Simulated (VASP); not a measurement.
# Be2CdO3 (R-3m) in VASP: a series of runs, part 2 of 2

VASP 6.6.1.

**4. Single point, PBE, collinear spin, ferromagnetic start**

This run uses another cell than the first one, of 15.10 Å³/atom.

Input file INCAR:

```
ALGO = Normal ; EDIFF = 1E-6
ENCUT = 520 ; GGA = PE
ISIF = 2 ; ISMEAR = 0
ISPIN = 2 ; LASPH = True
LCHARG = True ; LELF = True
LORBIT = 11 ; LREAL = False
LVHAR = True ; LWAVE = False
MAGMOM = 0 0 0 1 1 1 ; NBANDS = 30
NELM = 150 ; PREC = Accurate
SIGMA = 0.1
```

Input file KPOINTS:

```
k-points
0
Gamma
  6 6 6
```

Input file POSCAR:

```
Be2CdO3
1.0
    2.6181705959      1.5116014983      3.8150740891
   -2.6181705959      1.5116014983      3.8150740891
    0.0000000000     -3.0232029966      3.8150740891
Be Cd O
2 1 3
Direct
    0.8024548835      0.8024548835      0.8024548835
    0.1975451165      0.1975451165      0.1975451165
    0.0000000000      0.0000000000      0.0000000000
    1.0000000000      0.5000000000      0.0000000000
    0.5000000000      1.0000000000      0.0000000000
    1.0000000000      1.0000000000      0.5000000000
```

Potentials or basis: VASP PAW PBE potentials, release 64 (Be, Cd, O).

Launch:

```
cat potpaw_PBE.64/Be/POTCAR potpaw_PBE.64/Cd/POTCAR potpaw_PBE.64/O/POTCAR > POTCAR
mpirun -np 1 vasp_std > vasp.out
```

OUTCAR:

```text
EDIFF = 1E-6
   ENCUT = 520
   GGA = PE
   ISIF = 2
   ISMEAR = 0
   ISPIN = 2
   LASPH = True
   LORBIT = 11
   LREAL = False
   NELM = 150
   PREC = Accurate

 ion  position               nearest neighbor table
   1  0.802  0.802  0.802-   6 1.55   5 1.55   4 1.55   3 2.26
   2  0.198  0.198  0.198-   6 1.55   5 1.55   4 1.55   3 2.26
   3  0.000  0.000  0.000-   1 2.26   2 2.26   6 2.43   6 2.43   4 2.43   5 2.43   4 2.43   5 2.43

   4  0.000  0.500  0.000-   1 1.55   2 1.55   3 2.43   3 2.43
   5  0.500  0.000  0.000-   1 1.55   2 1.55   3 2.43   3 2.43
   6  0.000  0.000  0.500-   1 1.55   2 1.55   3 2.43   3 2.43

  LATTYP: Found a trigonal (rhomboedric) cell.
 ALAT       =     4.8677044553
 COS(alpha) =     0.4214012729

  Lattice vectors:

 A1 = (   2.6181705959,   1.5116014983,   3.8150740891)
 A2 = (  -2.6181705959,   1.5116014983,   3.8150740891)
 A3 = (   0.0000000000,  -3.0232029966,   3.8150740891)

Analysis of symmetry for initial positions (statically):
=====================================================================
 Subroutine PRICEL returns:
 Original cell was already a primitive cell.
[... 1753 lines left out ...]
  Total        0.1632109      0.1632109      0.3837642      0.0000000      0.0000000      0.0000000
  in kB        2.8864917      2.8864917      6.7871200      0.0000000      0.0000000      0.0000000
  external PRESSURE =       4.1867011 kB  Pullay stress =       0.0000000 kB

 VOLUME and BASIS-vectors are now :
 -----------------------------------------------------------------------------
  energy-cutoff  :      520.00
  volume of cell :       90.59
      direct lattice vectors                 reciprocal lattice vectors
     2.618170596  1.511601498  3.815074089     0.190973041  0.110258337  0.087372702
    -2.618170596  1.511601498  3.815074089    -0.190973041  0.110258337  0.087372702
     0.000000000 -3.023202997  3.815074089     0.000000000 -0.220516673  0.087372702

 POSITION                                       TOTAL-FORCE (eV/Angst)
 -----------------------------------------------------------------------------------
      0.00000      0.00000      9.18427         0.000000     -0.000000     -0.041932
      0.00000      0.00000      2.26095         0.000000     -0.000000      0.041932
      0.00000      0.00000      0.00000         0.000000     -0.000000      0.000000
     -1.30909      0.75580      1.90754        -0.000000     -0.000000      0.000000
      1.30909      0.75580      1.90754         0.000000      0.000000     -0.000000
      0.00000     -1.51160      1.90754         0.000000     -0.000000     -0.000000
 -----------------------------------------------------------------------------------
    total drift:                                0.000000      0.000000     -0.000000

  FREE ENERGIE OF THE ION-ELECTRON SYSTEM (eV)
  ---------------------------------------------------
  free  energy   TOTEN  =       -32.6264536987 eV

  energy  without entropy=      -32.6254404218  energy(sigma->0) =      -32.62594706

 total charge

# of ion       s       p       d       tot
------------------------------------------
    1        0.471   0.890   0.000   1.361
    2        0.471   0.890   0.000   1.361
    3        0.338   0.225   9.625  10.187
    4        1.552   3.536   0.000   5.088
    5        1.552   3.536   0.000   5.088
    6        1.552   3.536   0.000   5.088
--------------------------------------------------
tot          5.935  12.614   9.625  28.174

 magnetization (x)

# of ion       s       p       d       tot
------------------------------------------
    1        0.000  -0.000   0.000  -0.000
    2        0.000  -0.000   0.000  -0.000
    3        0.000   0.000   0.000   0.000
    4        0.000  -0.000   0.000  -0.000
    5        0.000  -0.000   0.000  -0.000
    6        0.000  -0.000   0.000  -0.000
--------------------------------------------------
tot          0.000  -0.000   0.000  -0.000
```

stdout:

```text
POSCAR found type information on POSCAR BeCdO
 POSCAR found :  3 types and       6 ions
 scaLAPACK will be used
 LDA part: xc-table for (Slater+PW92), standard interpolation
 POSCAR, INCAR and KPOINTS ok, starting setup
 FFT: planning ... GRIDC
 FFT: planning ... GRID_SOFT
 FFT: planning ... GRID
 WAVECAR not read
 entering main loop
```

Run time: 9 min. Hardware: 1 thread of AMD EPYC, shared host; peak memory 0.29 GiB.

What came out:

- Free energy: -32.6265 eV
- Pressure: 0.4 GPa
- Largest force: 0.042 eV/Å
- Band gap on the k mesh: zero (filled and empty bands overlap)
- Net moment: 0.00 μB per cell
- Valence electrons inside the program's atomic spheres: Be 1.36; Cd 10.19; O 5.09

Forces in eV/Å, atoms in the order of the input:
```
Be   0.000  0.000 -0.042
Be   0.000  0.000  0.042
Cd   0.000  0.000  0.000
O    0.000  0.000  0.000
O    0.000  0.000  0.000
O    0.000  0.000  0.000
```

Stress tensor (GPa, compression positive):
```
0.29 0.00 0.00
0.00 0.29 0.00
0.00 0.00 0.68
```

Levels at points of the mesh, in eV from the Fermi level:
Spin up:
| k point | band 15 | band 16 | band 17 | band 18 | band 19 | band 20 |
| --- | --- | --- | --- | --- | --- | --- |
| (0.00, 0.00, 0.00) | -1.32 | -1.32 | -0.35 | -0.09 | 3.60 | 7.98 |
| (0.50, 0.00, 0.00) | -2.51 | -1.69 | -0.62 | 2.13 | 3.86 | 5.05 |
| (0.50, 0.50, 0.00) | -1.90 | -1.31 | -0.56 | 3.71 | 3.92 | 5.89 |
| (0.50, 0.50, 0.50) | -1.09 | -1.09 | -0.06 | 4.18 | 4.66 | 6.17 |
Spin down:
| k point | band 15 | band 16 | band 17 | band 18 | band 19 | band 20 |
| --- | --- | --- | --- | --- | --- | --- |
| (0.00, 0.00, 0.00) | -1.32 | -1.32 | -0.35 | -0.09 | 3.60 | 7.98 |
| (0.50, 0.00, 0.00) | -2.51 | -1.69 | -0.62 | 2.13 | 3.86 | 5.05 |
| (0.50, 0.50, 0.00) | -1.90 | -1.31 | -0.56 | 3.71 | 3.92 | 5.89 |
| (0.50, 0.50, 0.50) | -1.09 | -1.09 | -0.06 | 4.18 | 4.66 | 6.17 |

Caveat: semilocal functionals underestimate gaps, and a narrow one can read as zero.

**5. The runs side by side**

| spin | cell | k mesh | cutoff (eV) | smearing | gap on the mesh (eV) | pressure (GPa) | largest force (eV/Å) |
| --- | --- | --- | --- | --- | --- | --- | --- |
| off | a = 4.606 Å, angles 62.8°, 6 atoms, atomic positions A | 6 × 6 × 6 | 600 | gaussian 0.1 eV | none | -5.9 | 0.12 |
| off | a = 4.872 Å, angles 65.0°, 6 atoms, atomic positions B | 12 × 12 × 12 | 600 | tetrahedron | none | 0.2 | 0.04 |
| collinear, ferromagnetic start | a = 4.868 Å, angles 65.1°, 6 atoms, atomic positions C | 6 × 6 × 6 | 520 | gaussian 0.1 eV | none | 0.4 | 0.04 |

Alike in all rows: task single point; level PBE; potentials or basis VASP PAW PBE potentials, release 64 (Be, Cd, O).

Caveats: semilocal functionals underestimate gaps, and a narrow one can read as zero; the stress differs along the axes, from -23 to 3 GPa (at least some runs); tetrahedron occupations give inexact forces and stress in metals (at least some runs).

Absolute energies hang on the potentials; compare differences alone.
